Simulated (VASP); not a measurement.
Runs of VASP 6.6.1 on Na3Cd. The structure is that of space group Fm-3m (No. 225), or close to it. The cells are those of the table. 

```tsv
cell	gap on the mesh (eV)	pressure (GPa)
a = 5.408 Å, angles 60.0°, 4 atoms	none	-0.8
a = 5.370 Å, angles 60.0°, 4 atoms	none	-0.6
a = 5.482 Å, angles 60.0°, 4 atoms	none	(a)
a = 5.518 Å, angles 60.0°, 4 atoms	none	(b)
a = 5.554 Å, angles 60.0°, 4 atoms	none	-1.7
```

Alike in all rows: task single point; level LDA; potentials or basis VASP PAW LDA potentials, release 64 (Na_pv, Cd); no spin polarisation; k mesh 5 × 5 × 5; cutoff (eV) 500; smearing fermi-dirac 0.1 eV.

Task: Estimate the missing entries.

Result: (a) -1.3; (b) -1.5.

A k mesh can miss the band edges, and the runs leave out spin-orbit coupling on Cd.

A gap of «none» marks levels without a gap at the run's occupations.

Timing: 5 timed runs behind this (LDA single point; inputs of 4 atoms) took 15 to 34 s of wall time each (median 26 s), on one MPI rank of Intel Xeon (Emerald Rapids) or Intel Xeon 8481C. The hosts were shared, so the times are rough.
